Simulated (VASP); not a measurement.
# Ta8Tl7S24 (a cell with a defect) in VASP: single point with PBEsol

Aim: the single point of Ta8Tl7S24 (a cell with a defect) with PBEsol.

Everything below comes from runs of VASP 6.6.1. Logs are shortened: lines on timing, memory, paths and dates and some standing lists are left out, and cuts for length are marked.

### 1 The cell of the first run

The cell holds a defect, 39 atoms: a = 9.551 Å, b = 7.182 Å, c = 14.731 Å, α = 90.00°, β = 90.00°, γ = 90.00°.

### 2 Single point, PBEsol

INCAR

```
ALGO = Normal
EDIFF = 1E-6
ENCUT = 520
GGA = PS
ISIF = 2
ISMEAR = -1
LASPH = T
LCHARG = T
LELF = T
LREAL = Auto
LVHAR = T
LWAVE = F
NBANDS = 186
NELECT = 324.0
NELM = 80
PREC = Accurate
SIGMA = 0.05
```

KPOINTS

```
k-points
0
Gamma
  1 2 1
```

POSCAR

```
Ta8Tl7S24
1.0
    9.5508190000      0.0000000000      0.0000000000
    0.0000000000      7.1818780000      0.0000000000
    0.0000000000      0.0000000000     14.7307000000
Ta Tl S
8 7 24
Direct
    0.5964095854      0.1103889540      0.9217077260
    0.3105597541      0.3664083405      0.0343703965
    0.1523324858      0.0447793739      0.5752000923
    0.8224949086      0.4099345603      0.4432240152
    0.6224178262      0.6571400962      0.9205197309
    0.2686575884      0.8703155359      0.0311594154
    0.1367003186      0.5546599371      0.5787640777
    0.8690040090      0.9023684334      0.4311607731
    0.4674991747      0.3537514839      0.6380212753
   -0.0816683889      0.3641526631      0.8152362074
    0.9777067286      0.1018535820      0.1944171017
    0.5234524914      0.8196741855      0.6616318301
    0.4708077915      0.6427984435      0.2743861459
   -0.0524981156      0.8615573810      0.8244414726
    0.9405162008      0.5687648829      0.1207138833
    0.4625676604      0.0998346115      0.0754953940
    0.4406742500      0.4024713313      0.8908334295
    0.0219457619      0.1430405808      0.3987726313
    0.9441075158      0.3519135246      0.6093193127
    0.6801615652      0.1339064796      0.7831196074
    0.2444607106      0.4376153424      0.1811590759
    0.2405238755      0.0726968629      0.7106790580
    0.7724468446      0.3885613206      0.2913642936
    0.7279899242      0.1459089113      0.5122295614
    0.2810544310      0.3304149695      0.4890263192
    0.1510655788      0.1381532797     -0.0365087878
    0.7563749245      0.3755563656      0.9802046067
    0.4864085478      0.6651881305      0.0701935414
    0.4393340508      0.8590510727      0.8832166835
    0.0017694818      0.6231935435      0.4419206148
    0.9594046333      0.8594966386      0.5973171675
    0.7148392195      0.6161480326      0.7758015573
    0.1787281279      0.8650940604      0.1711459741
    0.2391313248      0.5560801785      0.7172367912
    0.7725934289      0.8899482837      0.2830958474
    0.6572734757      0.6306010768      0.4707379826
    0.3003093243      0.8306183981      0.5142118161
    0.1359045753      0.6209657140     -0.0331213045
    0.7769281357      0.8892381631      0.9852688603
```

Potentials or basis: VASP PAW PBE potentials, release 64 (Ta_pv, Tl_d, S).

Command:

```console
$ cat potpaw_PBE.64/Ta_pv/POTCAR potpaw_PBE.64/Tl_d/POTCAR potpaw_PBE.64/S/POTCAR > POTCAR
$ mpirun -np 1 vasp_std > vasp.out
```

OUTCAR:

```text
EDIFF = 1E-6
   ENCUT = 520
   GGA = PS
   ISIF = 2
   ISMEAR = -1
   LASPH = T
   LREAL = Auto
   NELECT = 324.0
   NELM = 80
   PREC = Accurate

 ion  position               nearest neighbor table
   1  0.596  0.110  0.922-  20 2.20  29 2.41  39 2.52  27 2.59  16 2.60  17 2.61   5 3.26
   2  0.311  0.366  0.034-  21 2.31  17 2.47  26 2.47  16 2.48  38 2.67  28 2.78   6 3.59
   3  0.152  0.045  0.575-  22 2.18  37 2.27  31 2.30  25 2.71  18 2.97  19 3.01   7 3.52   8 3.59
                             9 3.85
   4  0.822  0.410  0.443-  36 2.27  23 2.29  30 2.30  24 2.33  19 2.74  18 2.78   8 3.57
   5  0.622  0.657  0.921-  32 2.33  29 2.34  39 2.42  27 2.55  17 2.56  28 2.56   1 3.26  14 3.71
                            10 3.85
   6  0.269  0.870  0.031-  33 2.23  38 2.39  26 2.44  16 2.56  28 2.61  29 2.72   2 3.59
   7  0.137  0.555  0.579-  34 2.26  19 2.39  30 2.44  25 2.50  37 2.70  31 2.78   3 3.52   9 3.58

   8  0.869  0.902  0.431-  18 2.31  35 2.37  30 2.38  24 2.51  31 2.61  36 2.87   4 3.57   3 3.59

   9  0.467  0.354  0.638-  25 2.83  34 2.87  22 3.15  20 3.34  12 3.41  24 3.44   7 3.58   3 3.85
                            12 3.89
  10  0.918  0.364  0.815-  32 2.72  20 2.85  27 2.88  19 3.04  14 3.59  14 3.62   5 3.85
  11  0.978  0.102  0.194-  33 2.59  35 2.80  18 3.05  23 3.18  15 3.54  15 4.00
  12  0.523  0.820  0.662-  32 2.88  37 3.04  20 3.25  22 3.34  29 3.37  36 3.37   9 3.41  34 3.41
                             9 3.89
  13  0.471  0.643  0.274-  21 2.95  28 3.02  35 3.39  36 3.40  23 3.42
  14  0.948  0.862  0.824-  39 2.88  32 2.93  38 3.26  20 3.27  31 3.35  26 3.45  10 3.59  10 3.62
                             5 3.71
  15  0.941  0.569  0.121-  38 2.96  27 3.05  21 3.18  33 3.20  23 3.25  39 3.42  11 3.54  11 4.00

  16  0.463  0.100  0.075-   2 2.48   6 2.56   1 2.60
  17  0.441  0.402  0.891-   2 2.47   5 2.56   1 2.61
  18  0.022  0.143  0.399-   8 2.31   4 2.78   3 2.97  11 3.05
  19  0.944  0.352  0.609-   7 2.39   4 2.74   3 3.01  10 3.04
  20  0.680  0.134  0.783-   1 2.20  10 2.85  12 3.25  14 3.27   9 3.34
  21  0.244  0.438  0.181-   2 2.31  13 2.95  15 3.18
  22  0.241  0.073  0.711-   3 2.18   9 3.15  12 3.34
  23  0.772  0.389  0.291-   4 2.29  11 3.18  15 3.25  13 3.42
  24  0.728  0.146  0.512-   4 2.33   8 2.51   9 3.44
  25  0.281  0.330  0.489-   7 2.50   3 2.71   9 2.83
  26  0.151  0.138  0.963-   6 2.44   2 2.47  14 3.45
  27  0.756  0.376  0.980-   5 2.55   1 2.59  10 2.88  15 3.05
  28  0.486  0.665  0.070-   5 2.56   6 2.61   2 2.78  13 3.02
  29  0.439  0.859  0.883-   5 2.34   1 2.41   6 2.72  12 3.37
  30  0.002  0.623  0.442-   4 2.30   8 2.38   7 2.44
  31  0.959  0.859  0.597-   3 2.30   8 2.61   7 2.78  14 3.35
  32  0.715  0.616  0.776-   5 2.33  10 2.72  12 2.88  14 2.93
  33  0.179  0.865  0.171-   6 2.23  11 2.59  15 3.20
  34  0.239  0.556  0.717-   7 2.26   9 2.87  12 3.41
  35  0.773  0.890  0.283-   8 2.37  11 2.80  13 3.39
  36  0.657  0.631  0.471-   4 2.27   8 2.87  12 3.37  13 3.40
  37  0.300  0.831  0.514-   3 2.27   7 2.70  12 3.04
  38  0.136  0.621  0.967-   6 2.39   2 2.67  15 2.96  14 3.26
[... 211 lines left out ...]
  volume/ion in A,a.u.               =      25.91       174.84
  Fermi-wavevector in a.u.,A,eV,Ry     =   1.120527  2.117490 17.083227  1.255582
  Thomas-Fermi vector in A             =   2.257175
   LORBIT       =      0    0 simple, 1 ext, 2 COOP (PROOUT), +10 PAW based schemes
   GGA     = PS    functional components
   LHFCALC =     F    Hartree Fock is set to
   AEXX    =    0.0000 exact exchange contribution
   IVDW    =     0    specifies the selected vdW correction
   LEPSILON=     F    determine dielectric tensor
   LRPA    =     F    only Hartree local field effects (RPA)
 non-spin polarized calculation
  energy-cutoff  :      520.00
  volume of cell :     1010.42
 maximum number of plane-waves:     27243
 NGX is ok and might be reduce to    70

 number of electron     323.9999989 magnetization

 Free energy of the ion-electron system (eV)
  ---------------------------------------------------
  ext. energy  EPLUGINS =         0.00000000
  ---------------------------------------------------
  free energy    TOTEN  =      -246.11847238 eV

  energy without entropy =     -246.07541457  energy(sigma->0) =     -246.09694347

 E-fermi :   3.0985     XC(G=0):  -9.2403

 val. band max:        2.9953478741   @ k =   0.0000   0.0000   0.0000
 cond. band min:       3.1964437544   @ k =   0.0000   0.0000   0.0000
 fundamental gap:      0.2010958803
 Fermi energy:         3.0984862236

 k-point     1 :       0.0000    0.0000    0.0000
  band No.  band energies     occupation
      1     -32.3699      2.00000
      2     -32.3405      2.00000
      3     -32.2942      2.00000
      4     -32.2566      2.00000
      5     -32.2053      2.00000
      6     -32.1802      2.00000
[... 166 lines left out ...]
    173       4.8192      0.00000
    174       4.8977      0.00000

 k-point     2 :       0.0000    0.5000    0.0000
  band No.  band energies     occupation
      1     -32.3694      2.00000
      2     -32.3315      2.00000
      3     -32.2790      2.00000
      4     -32.2561      2.00000
      5     -32.2054      2.00000
      6     -32.1814      2.00000
[... 166 lines left out ...]
    173       4.7922      0.00000
    174       4.8248      0.00000
 [bands above 174 left out]

------------------------ aborting loop because EDIFF is reached ----------------------------------------

  FORCE on cell =-STRESS in cart. coord.  units (eV):
  Direction    XX          YY          ZZ          XY          YZ          ZX
  --------------------------------------------------------------------------------------
  -------------------------------------------------------------------------------------
  Total        1.4166164     -6.5088560      2.3498713      3.3512344     -1.1335956     -0.9595804
  in kB        2.2462641    -10.3207966      3.7260839      5.3138998     -1.7974909     -1.5215629
  external PRESSURE =      -1.4494829 kB  Pullay stress =       0.0000000 kB

 VOLUME and BASIS-vectors are now :
 -----------------------------------------------------------------------------
  energy-cutoff  :      520.00
  volume of cell :     1010.42
      direct lattice vectors                 reciprocal lattice vectors
     9.550819000  0.000000000  0.000000000     0.104703063  0.000000000  0.000000000
     0.000000000  7.181878000  0.000000000     0.000000000  0.139239347  0.000000000
     0.000000000  0.000000000 14.730700000     0.000000000  0.000000000  0.067885437

 POSITION                                       TOTAL-FORCE (eV/Angst)
 -----------------------------------------------------------------------------------
      5.69620      0.79280     13.57740         0.076737      1.564870      1.115172
      2.96610      2.63150      0.50630        -0.073479     -0.192491      0.836675
      1.45490      0.32160      8.47310         0.166201      1.676910     -1.563950
      7.85550      2.94410      6.52900        -0.976300     -0.814585     -1.109896
      5.94460      4.71950     13.55990         0.995684     -1.605039      0.365792
      2.56590      6.25050      0.45900         0.641381     -0.253632     -0.113349
[... 31 lines left out ...]
      1.29800      4.45970     14.24280         0.759446      0.141465      0.086629
      7.42030      6.38640     14.51370        -0.798199     -0.008423     -0.216817
 -----------------------------------------------------------------------------------
    total drift:                               -0.005675     -0.004156     -0.010174

  FREE ENERGIE OF THE ION-ELECTRON SYSTEM (eV)
  ---------------------------------------------------
  free  energy   TOTEN  =      -246.1184723812 eV

  energy  without entropy=     -246.0754145660  energy(sigma->0) =     -246.09694347
```

stdout:

```text
POSCAR found type information on POSCAR TaTlS
 POSCAR found :  3 types and      39 ions
 scaLAPACK will be used
 -----------------------------------------------------------------------------
|                                                                             |
|                                                                             |
|     You enforced a specific xc type in the INCAR file but a different       |
|     I HOPE YOU KNOW WHAT YOU ARE DOING!                                     |
|                                                                             |
 -----------------------------------------------------------------------------

 LDA part: xc-table for (Slater+PW92), standard interpolation
 POSCAR, INCAR and KPOINTS ok, starting setup
 FFT: planning ... GRIDC
 FFT: planning ... GRID_SOFT
 FFT: planning ... GRID
 WAVECAR not read
 entering main loop
 the old and the new charge density differ
 old charge density:   323.00000 new  324.00000
    0.546E+01
```

Wall time 13 min (1 thread of Intel Xeon Platinum 8259CL at 2.50GHz (Skylake/Cascade Lake), shared host); peak memory 0.96 GiB.

What came out:

```
Free energy   : -246.1185 eV
Largest force : 2.511 eV/Å
```

Forces in eV/Å, atoms in the order of the input:
```
Ta   0.077  1.565  1.115
Ta  -0.073 -0.192  0.837
Ta   0.166  1.677 -1.564
Ta  -0.976 -0.815 -1.110
Ta   0.996 -1.605  0.366
Ta   0.641 -0.254 -0.113
Ta   0.678 -0.835  0.157
Ta  -1.706  1.492 -1.081
Tl   0.222 -0.244 -0.001
Tl   0.714 -0.336  0.089
Tl  -0.822  0.964  0.146
Tl  -0.273  0.346 -0.169
Tl   0.459  0.018  0.166
Tl   0.235  0.271 -0.197
Tl  -0.017  0.025  0.307
S   -0.303  1.077 -0.282
S    0.384 -0.750  0.099
S    0.246 -0.622  0.398
S    1.178  0.449 -0.339
S    0.363 -0.275 -1.202
S   -0.114 -0.871 -0.866
S    0.320  0.118  0.817
S    0.055  0.020  0.308
S   -0.794 -1.866 -0.136
S   -1.084  0.415  1.502
S    0.567  0.067  0.724
S   -0.639  0.150  0.151
S   -1.198 -0.846 -0.130
S   -0.865  0.691 -0.482
S    1.534  0.633 -1.873
S   -0.268 -0.598  0.764
S   -0.311  0.374  0.242
S    0.688 -0.479  0.010
S   -0.263  0.431 -0.261
S    0.445 -0.372  1.296
S    0.007  0.643  0.599
S   -0.229 -0.601 -0.158
S    0.759  0.141  0.087
S   -0.798 -0.008 -0.217
```

Levels at points of the mesh, in eV from the Fermi level:
```
           k point  band 160  band 161  band 162  band 163  band 164  band 165
(0.00, 0.00, 0.00)     -0.46     -0.29     -0.10      0.10      0.26      0.95
(0.00, 0.50, 0.00)     -0.53     -0.38     -0.22      0.43      1.06      1.14
```

Caveat: the k points lie up to 0.66 Å⁻¹ apart; the cell carries a net charge on a neutralising background, which shifts energy and pressure; the cell is charged against a uniform background, so pressure and absolute levels hang on convention; the PAW data sets were made with another functional, which shifts forces and pressure a little; spin-orbit coupling is left out, which moves the levels of the heavy elements.
